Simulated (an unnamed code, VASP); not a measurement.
Two plane-wave programs on CsI

```xyz
2
Lattice="4.4599 0.0000 0.0000 0.0000 4.4599 0.0000 0.0000 0.0000 4.4599" Properties=species:S:1:pos:R:3 pbc="T T T"
Cs    0.0000    0.0000    0.0000
I     2.2300    2.2300    2.2300
```

Alike in both runs: task single point; functional PBEsol; k mesh 6 × 6 × 6; occupations gaussian, width 0.02 eV; no spin polarisation.

|  | VASP | unnamed code |
| --- | --- | --- |
| version | VASP 6.6.1 | unnamed code |
| potentials or method | VASP PAW PBE potentials, release 64 (Cs_sv, I), cutoff 500 eV | scalar-relativistic, plane waves, PAW |
| valence electrons in the cell | 16 | 26 |

```tsv
	VASP	unnamed code	unnamed code less VASP
gap on the k mesh at the Fermi level (eV)	3.94	3.96	+0.015
least direct gap on the mesh (eV)	4.02	4.03	+0.011
pressure (GPa)	0.5	0.4	-0.07
```

VASP's potentials were made for PBE, not for PBEsol. VASP's potentials hold 16 valence electrons a cell and the unnamed code's 26, so a difference there can come from the potentials and not from the codes.

Neither program's run includes spin-orbit coupling.

Run times:

|  | VASP | unnamed code |
| --- | --- | --- |
| wall time | not given | 2.9 s |
| run on | 1 core | 1 thread |
| processor | Intel Xeon 8259CL | not recorded |
| launch command | `mpirun -np 1 vasp_std > vasp.out` | `dft run input.yaml --threads 1 --pin off --max-ram 1331MiB --backend cpu --events-out ev --progress --plain --runs-dir out` |

Each run was timed once on a shared host, so it is rough. A time includes anything else that the run computed. The unnamed code was a development build. These times show the scale of the cost.
